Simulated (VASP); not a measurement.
# WS2 in VASP: single point with PBE+D3(BJ)

Aim: the single point of WS2 with PBE+D3(BJ).

All numbers are computed with VASP 6.6.1; they aren't measurements. Logs are shortened: lines on timing, memory, paths and dates and some standing lists are left out, and cuts for length are marked.

## Step 1: The cell of the first run

The cell holds a slab with vacuum, 6 atoms: a = 3.160 Å, b = 3.160 Å, c = 23.804 Å, α = 90.00°, β = 90.00°, γ = 120.00°.

## Step 2: Single point, PBE+D3(BJ) (layers slid over each other, then relaxed in part)

INCAR reads:

```
SYSTEM = WS2
PREC = Accurate
ENCUT = 520
EDIFF = 1E-6
ISMEAR = 0
SIGMA = 0.05
LREAL = .False.
LASPH = .True.
NELM = 60
ALGO = Normal
ISIF = 2
LWAVE = .False.
LCHARG = .False.
LDIPOL = .True.
IDIPOL = 3
DIPOL = 0.5 0.5 0.386
GGA = PE
IVDW = 12
NBANDS = 35
```

KPOINTS reads:

```
regular mesh
0
Gamma
  9 9 1
  0 0 0
```

POSCAR reads:

```
WS2
1.0
    3.1595457183      0.0000000000      0.0000000000
   -1.5797728592      2.7362468565      0.0000000000
    0.0000000000      0.0000000000     23.8042573426
S W
4 2
Direct
    0.3333333333      0.6666666667      0.1890418145
    0.3333333333      0.6666666667      0.3213323611
    0.3333333333      1.1666666666      0.4498264163
    0.3333333333      1.1666666666      0.5821139663
    0.6666666667      0.3333333334      0.2552498840
    0.0000000000      1.5000000000      0.5159075612
```

Potentials or basis: VASP PAW PBE potentials, release 64 (S, W_sv).

On the command line:

```console
cat potpaw_PBE.64/S/POTCAR potpaw_PBE.64/W_sv/POTCAR > POTCAR
mpirun -np 1 vasp_std > vasp.out
```

OUTCAR:

```text
SYSTEM = WS2
   PREC = Accurate
   ENCUT = 520
   EDIFF = 1E-6
   ISMEAR = 0
   LREAL = .False.
   LASPH = .True.
   NELM = 60
   ISIF = 2
   GGA = PE
   IVDW = 12
 IVDW          = 12

 ion  position               nearest neighbor table
   1  0.333  0.667  0.189-   5 2.41   5 2.41   5 2.41
   2  0.333  0.667  0.321-   5 2.41   5 2.41   5 2.41
   3  0.333  0.167  0.450-   6 2.41   6 2.41   6 2.41
   4  0.333  0.167  0.582-   6 2.41   6 2.41   6 2.41
   5  0.667  0.333  0.255-   2 2.41   2 2.41   2 2.41   1 2.41   1 2.41   1 2.41
   6  0.000  0.500  0.516-   3 2.41   3 2.41   3 2.41   4 2.41   4 2.41   4 2.41

  LATTYP: Found a hexagonal cell.
 ALAT       =     3.1595457183
 C/A-ratio  =     7.5340759289

  Lattice vectors:

 A1 = (   3.1595457183,   0.0000000000,   0.0000000000)
 A2 = (  -1.5797728592,   2.7362468565,   0.0000000000)
 A3 = (   0.0000000000,   0.0000000000,  23.8042573426)

Analysis of symmetry for initial positions (statically):
=====================================================================
 Subroutine PRICEL returns:
 Original cell was already a primitive cell.

 Routine SETGRP: Setting up the symmetry group for a
 hexagonal supercell.

 Subroutine GETGRP returns: Found  4 space group operations
 (whereof  2 operations were pure point group operations)
 out of a pool of 24 trial point group operations.

The static configuration has the point symmetry C_1h.
 The point group associated with its full space group is C_2h.

Analysis of symmetry for dynamics (positions and initial velocities):
=====================================================================
 Subroutine PRICEL returns:
 Original cell was already a primitive cell.

 Routine SETGRP: Setting up the symmetry group for a
 hexagonal supercell.

 Subroutine GETGRP returns: Found  4 space group operations
 (whereof  2 operations were pure point group operations)
 out of a pool of 24 trial point group operations.

The dynamic configuration has the point symmetry C_1h.
 The point group associated with its full space group is C_2h.

 Subroutine INISYM returns: Found  4 space group operations
 (whereof  2 operations are pure point group operations),
 and found     1 'primitive' translations

----------------------------------------------------------------------------------------

                                     Primitive cell

  volume of cell :     205.7949

  direct lattice vectors                    reciprocal lattice vectors
     3.159545718  0.000000000  0.000000000     0.316501196  0.182732051  0.000000000
    -1.579772859  2.736246857  0.000000000     0.000000000  0.365464102  0.000000000
     0.000000000  0.000000000 23.804257343     0.000000000  0.000000000  0.042009292

  length of vectors
     3.159545718  3.159545718 23.804257343     0.365464102  0.365464102  0.042009292

  position of ions in fractional coordinates (direct lattice)
     0.333333333  0.666666667  0.189041815
     0.333333333  0.666666667  0.321332361
     0.333333333  0.166666667  0.449826416
     0.333333333  0.166666667  0.582113966
     0.666666667  0.333333333  0.255249884
     1.000000000  0.500000000  0.515907561

  ion indices of the primitive-cell ions
   primitive index   ion index
                 1           1
                 2           2
                 3           3
                 4           4
                 5           5
                 6           6

----------------------------------------------------------------------------------------

 KPOINTS: regular mesh

Automatic generation of k-mesh.
 Grid dimensions read from file:
 generate k-points for:    9    9    1

 Generating k-lattice:

  Cartesian coordinates                     Fractional coordinates (reciprocal lattice)
     0.035166800  0.020303561  0.000000000     0.111111111 -0.000000000  0.000000000
     0.000000000  0.040607122  0.000000000     0.000000000  0.111111111  0.000000000
     0.000000000  0.000000000  0.042009292     0.000000000  0.000000000  1.000000000

  Length of vectors
     0.040607122  0.040607122  0.042009292

  Shift w.r.t. Gamma in fractional coordinates (k-lattice)
     0.000000000  0.000000000  0.000000000

 Subroutine IBZKPT returns following result:
 ===========================================

 Found     25 irreducible k-points:

 Following reciprocal coordinates:
            Coordinates               Weight
  0.000000  0.000000  0.000000      1.000000
  0.111111  0.000000  0.000000      2.000000
  0.000000  0.111111  0.000000      4.000000
  0.222222  0.000000  0.000000      2.000000
  0.000000  0.222222  0.000000      4.000000
  0.333333 -0.000000  0.000000      2.000000
[... 16 lines left out ...]
 -0.222222 -0.444444  0.000000      4.000000
  0.444444  0.333333  0.000000      4.000000
   k-points           NKPTS =     25   k-points in BZ     NKDIM =     25   number of bands    NBANDS=     35
   number of dos      NEDOS =    301   number of ions     NIONS =      6
   total plane-waves  NPLWV = 103680
   dimension x,y,z NGX =    24 NGY =   24 NGZ =  180
   dimension x,y,z NGXF=    48 NGYF=   48 NGZF=  360
   ions per type =               4   2
   NGX,Y,Z   is equivalent  to a cutoff of  12.63, 12.63, 12.57 a.u.
   NGXF,Y,Z  is equivalent  to a cutoff of  25.26, 25.26, 25.14 a.u.
 SYSTEM =  WS2
   PREC   = accura    normal or accurate (medium, high low for compatibility)
   ISTART =      0    job   : 0-new  1-cont  2-samecut
   ICHARG =      2    charge: 1-file 2-atom 10-const
   ISPIN  =      1    spin polarized calculation?
   LNONCOLLINEAR =      F non collinear calculations
   LSORBIT =      F    spin-orbit coupling
   LASPH  =      T    aspherical Exc in radial PAW
   ENCUT  =  520.0 eV  38.22 Ry    6.18 a.u.   5.87  5.87 44.26*2*pi/ulx,y,z
   NELM   =     60;   NELMIN=  2; NELMDL= -5     # of ELM steps
   EDIFF  = 0.1E-05   stopping-criterion for ELM
   LREAL  =      F    real-space projection
   EDIFFG = 0.1E-04   stopping-criterion for IOM
   NSW    =      0    number of steps for IOM
   IBRION =     -1    ionic relax: 0-MD 1-quasi-New 2-CG
   NFREE  =      0    steps in history (QN), initial steepest desc. (CG)
   ISIF   =      2    stress and relaxation
   ISYM   =      2    0-nonsym 1-usesym 2-fastsym
   POTIM  = 0.5000    time-step for ionic-motion
   TEBEG  =    0.0;   TEEND  =   0.0 temperature during run
   PSTRESS=    0.0 pullay stress
   NELECT =      52.0000    total number of electrons
   NUPDOWN=      -1.0000    fix difference up-down
   EMIN   =  10.00;   EMAX   =-10.00  energy-range for DOS
   EFERMI =   0.00;   METHOD = LEGACY
   ISMEAR =     0;   SIGMA  =   0.05  broadening in eV -4-tet -1-fermi 0-gaus
   EFERMI_NEDOS =   21; number of points for ismear=-14 and -15
   IALGO  =     38    algorithm
   IMIX   =      4    mixing-type and parameters
     AMIX     =   0.40;   BMIX     =  1.00
     AMIX_MAG =   1.60;   BMIX_MAG =  1.00
  volume/ion in A,a.u.               =      34.30       231.46
  Fermi-wavevector in a.u.,A,eV,Ry     =   1.034978  1.955825 14.574280  1.071179
  Thomas-Fermi vector in A             =   2.169299
   LORBIT       =      0    0 simple, 1 ext, 2 COOP (PROOUT), +10 PAW based schemes
   GGA     = PE    functional components
   LHFCALC =     F    Hartree Fock is set to
   AEXX    =    0.0000 exact exchange contribution
   IVDW    =    12    specifies the selected vdW correction
   LEPSILON=     F    determine dielectric tensor
   LRPA    =     F    only Hartree local field effects (RPA)
 non-spin polarized calculation
 Gauss-broadening in eV      SIGMA  =   0.05
  energy-cutoff  :      520.00
  volume of cell :      205.79
 maximum number of plane-waves:      5566
   NGX = 11   NGY = 11   NGZ = 89

 dipolmoment           0.000000      0.000000     -0.000001 electrons x Angstroem

 number of electron      51.9999994 magnetization

 dipolmoment           0.000000      0.000000      0.000047 electrons x Angstroem

 Free energy of the ion-electron system (eV)
  ---------------------------------------------------
  ext. energy  EPLUGINS =         0.00000000
  ---------------------------------------------------
  free energy    TOTEN  =       -47.26629691 eV

  energy without entropy =      -47.26629691  energy(sigma->0) =      -47.26629691

 E-fermi :   1.5953     XC(G=0):  -6.1069

 val. band max:        1.1756831761   @ k =   0.0000   0.0000   0.0000
 cond. band min:       2.6956196149   @ k =   0.2222   0.1111   0.0000
 fundamental gap:      1.5199364388
 Fermi energy:         1.5952550112

 k-point     1 :       0.0000    0.0000    0.0000
  band No.  band energies     occupation
      1     -73.1929      2.00000
      2     -73.1887      2.00000
      3     -37.4465      2.00000
      4     -37.4425      2.00000
      5     -37.2717      2.00000
      6     -37.2714      2.00000
[... 27 lines left out ...]
     34       3.9573      0.00000
     35       5.8769      0.00000

 k-point     2 :       0.1111    0.0000    0.0000
  band No.  band energies     occupation
      1     -73.1907      2.00000
      2     -73.1865      2.00000
      3     -37.4388      2.00000
      4     -37.4347      2.00000
      5     -37.3145      2.00000
      6     -37.3102      2.00000
[... 27 lines left out ...]
     34       4.1615      0.00000
     35       6.2346      0.00000

 k-point     3 :       0.0000    0.1111    0.0000
  band No.  band energies     occupation
      1     -73.1907      2.00000
      2     -73.1865      2.00000
      3     -37.4388      2.00000
      4     -37.4347      2.00000
      5     -37.3143      2.00000
      6     -37.3100      2.00000
[... 27 lines left out ...]
     34       4.1085      0.00000
     35       6.2359      0.00000

 k-point     4 :       0.2222    0.0000    0.0000
  band No.  band energies     occupation
      1     -73.1852      2.00000
      2     -73.1810      2.00000
      3     -37.4219      2.00000
      4     -37.4188      2.00000
      5     -37.4177      2.00000
      6     -37.4147      2.00000
[... 27 lines left out ...]
     34       4.8723      0.00000
     35       6.9364      0.00000

 k-point     5 :       0.0000    0.2222    0.0000
  band No.  band energies     occupation
      1     -73.1852      2.00000
      2     -73.1810      2.00000
      3     -37.4214      2.00000
      4     -37.4191      2.00000
      5     -37.4172      2.00000
      6     -37.4150      2.00000
[... 638 lines left out ...]
 k-point    22 :       0.3333    0.2222    0.0000
  band No.  band energies     occupation
      1     -73.1731      2.00000
      2     -73.1689      2.00000
      3     -37.5751      2.00000
      4     -37.5708      2.00000
      5     -37.4399      2.00000
      6     -37.4356      2.00000
[... 27 lines left out ...]
     34       6.1688      0.00000
     35       6.7419      0.00000

 k-point    23 :      -0.2222   -0.4444    0.0000
  band No.  band energies     occupation
      1     -73.1731      2.00000
      2     -73.1689      2.00000
      3     -37.5748      2.00000
      4     -37.5705      2.00000
      5     -37.4402      2.00000
      6     -37.4359      2.00000
[... 27 lines left out ...]
     34       6.1188      0.00000
     35       7.0382      0.00000

 k-point    24 :       0.4444    0.3333    0.0000
  band No.  band energies     occupation
      1     -73.1731      2.00000
      2     -73.1689      2.00000
      3     -37.5749      2.00000
      4     -37.5706      2.00000
      5     -37.4401      2.00000
      6     -37.4358      2.00000
[... 27 lines left out ...]
     34       6.1799      0.00000
     35       7.0025      0.00000

 [... further k-points ...]

------------------------ aborting loop because EDIFF is reached ----------------------------------------

 vacuum level on the upper side and lower side of the slab       (xc-potential included)        -0.172        -0.175

 Edisp (eV)   -2.18989

 E8    (eV) :    -0.9509

  FORCE on cell =-STRESS in cart. coord.  units (eV):
  Direction    XX          YY          ZZ          XY          YZ          ZX
  --------------------------------------------------------------------------------------
  -------------------------------------------------------------------------------------
  Total      -0.16812    -0.07599    -0.06528    -0.07979     0.03439     0.05956
  in kB      -1.30886    -0.59159    -0.50824    -0.62118     0.26771     0.46369
  external pressure =       -0.80 kB  Pullay stress =        0.00 kB

 VOLUME and BASIS-vectors are now :
 -----------------------------------------------------------------------------
  energy-cutoff  :      520.00
  volume of cell :      205.79
      direct lattice vectors                 reciprocal lattice vectors
     3.159545718  0.000000000  0.000000000     0.316501196  0.182732051  0.000000000
    -1.579772859  2.736246857  0.000000000     0.000000000  0.365464102  0.000000000
     0.000000000  0.000000000 23.804257343     0.000000000  0.000000000  0.042009292

 POSITION                                       TOTAL-FORCE (eV/Angst)
 -----------------------------------------------------------------------------------
     -0.00000      1.82416      4.50000         0.004872      0.002813     -0.001353
     -0.00000      1.82416      7.64908        -0.005230     -0.003019      0.002150
      0.78989      0.45604     10.70778         0.005230      0.003019     -0.002150
      0.78989      0.45604     13.85679        -0.004872     -0.002813      0.001353
      1.57977      0.91208      6.07603        -0.014301     -0.008256     -0.000945
     -0.78989      1.36812     12.28080         0.014301      0.008256      0.000945
 -----------------------------------------------------------------------------------
    total drift:                               -0.000007     -0.000004      0.007490

  FREE ENERGIE OF THE ION-ELECTRON SYSTEM (eV)
  ---------------------------------------------------
  free  energy   TOTEN  =       -49.4561882280 eV

  energy  without entropy=      -49.4561882280  energy(sigma->0) =      -49.45618823

 vacuum level on the upper side and lower side of the slab         6.348         6.345
```

Wall time 3.4 min (1 thread of AMD EPYC 7R13 (Zen 3), shared host); peak memory 0.36 GiB.

What came out:

```
Free energy                : -49.4562 eV
Largest force              : 0.017 eV/Å
Band gap on the k mesh     : 1.52 eV (least direct gap 1.89 eV)
Dispersion energy per atom : -0.365 eV
```

Forces in eV/Å, atoms in the order of the input:
```
S    0.005  0.003 -0.001
S   -0.005 -0.003  0.002
S    0.005  0.003 -0.002
S   -0.005 -0.003  0.001
W   -0.014 -0.008 -0.001
W    0.014  0.008  0.001
```

Levels at points of the mesh, in eV from the valence-band top:
```tsv
k point	band 22	band 23	band 24	band 25	band 26	band 27	band 28	band 29	band 30	band 31
(0.00, 0.00, 0.00)	-1.95	-1.94	-1.93	-0.70	0.00	2.50	2.55	2.58	2.59	2.66
```

Caveat: the cell differs from its parent crystal (layers slid over each other, then relaxed in part); spin-orbit coupling is left out, which moves the levels of the heavy elements.
